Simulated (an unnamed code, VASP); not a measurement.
## Two plane-wave programs on CaSe

```
CELL_PARAMETERS angstrom
-0.02825 3.15836 3.16767
3.19192 -0.04976 3.18919
3.15417 3.14213 -0.01201
ATOMIC_POSITIONS crystal
Ca 0.00735 0.99998 0.99724
Se 0.74265 0.75002 0.75276
```

Change from the starting cell: all atoms moved at random, cell strained at random.

Alike in both runs: task single point; functional PBE; k mesh 6 × 6 × 6; occupations gaussian, width 0.02 eV; no spin polarisation.

|  | VASP | unnamed code |
| --- | --- | --- |
| version | VASP 6.6.1 | unnamed code |
| potentials or method | VASP PAW PBE potentials, release 64 (Ca_sv, Se), cutoff 520 eV | scalar-relativistic, plane waves, PAW |
| valence electrons in the cell | 16 | 26 |

The unnamed code gave:

| Quantity | Value |
| --- | --- |
| gap on the k mesh at the Fermi level (eV) | 3.43 |
| least direct gap on the mesh (eV) | 3.49 |
| pressure (GPa) | 4.2 |
| traceless stress, the component that is largest in VASP (GPa) | 0.76 |
| rms of the force components (eV/Å) | 0.162 |

**Question.** What did VASP give for the same quantities?

**Answer.** gap on the k mesh at the Fermi level (eV): 3.42; least direct gap on the mesh (eV): 3.48; pressure (GPa): 4.3; traceless stress, the component that is largest in VASP (GPa): 0.77; rms of the force components (eV/Å): 0.164.

Atom by atom the forces differ by 0.002 eV/Å (rms over components). VASP's potentials hold 16 valence electrons a cell and the unnamed code's 26, so a difference there can come from the potentials and not from the codes.

Cost of the runs:

|  | VASP | unnamed code |
| --- | --- | --- |
| wall time | not given | 19 s |
| run on | 1 core | 1 thread |
| processor | Intel Xeon Platinum 8559C (Emerald Rapids) | not recorded |
| launch command | `mpirun -np 1 vasp_std > vasp.out` | `dft run input.yaml --threads 1 --pin off --max-ram 1331MiB --backend cpu --events-out ev --progress --plain --runs-dir out` |

Each time is that of a single run on a shared host, so it is rough. A run may also have computed things that aren't shown. The unnamed code was a development build.
